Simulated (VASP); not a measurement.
Set up this calculation in VASP 6.6.1, as the native input.

```
Task                   : single point
Functional             : PBE
Potentials or basis    : VASP PAW PBE potentials, release 64 (Rh_pv)
Cutoff                 : 520 eV
k mesh                 : 22 × 22 × 22
Occupations            : gaussian, width 0.15 eV
Spin                   : no spin polarisation
Dipole correction      : no
Further INCAR settings : ALGO = Fast; EDIFF = 1e-07; NBANDS = 14
```

The structure of Rh lies in POSCAR:

```
Rh
1.0
    0.0000000000      1.8920422500      1.8920422500
    1.9015500000     -0.0095077500      1.9015500000
    1.9015500000      1.9015500000     -0.0095077500
Rh
1
Direct
    0.0000000000      0.0000000000      0.0000000000
```

This cell differs from its parent crystal: strain -0.0100 x Voigt [0, 0, 0, 1, 0, 0].

The input as run:

INCAR

```
SYSTEM = Rh
PREC = Accurate ; ENCUT = 520
EDIFF = 1E-7 ; ISMEAR = 0
SIGMA = 0.15 ; LREAL = .FALSE.
LASPH = .TRUE. ; NELM = 100
ALGO = Fast ; ISIF = 2
LWAVE = .FALSE. ; LCHARG = .FALSE.
GGA = PE ; NBANDS = 14
```

KPOINTS

```
Automatic mesh
0
G
  22 22 22
  0 0 0
```

Potentials or basis: VASP PAW PBE potentials, release 64 (Rh_pv).

Launch:

```console
$ cat potpaw_PBE.64/Rh_pv/POTCAR > POTCAR
$ mpirun -np 1 vasp_std > vasp.out
```

It gave:

* Pressure: 5.9 GPa
* Band gap on the k mesh: zero (an odd number of electrons rules out a gap without spin polarisation)

Caveat: the cell differs from its parent crystal (strain -0.0100 x Voigt [0, 0, 0, 1, 0, 0]); the cell stands under pressure.

It took 4.4 min on 1 thread of Oxide Virtual Turin-like Processor, with other jobs on the host, peak memory 0.32 GiB.
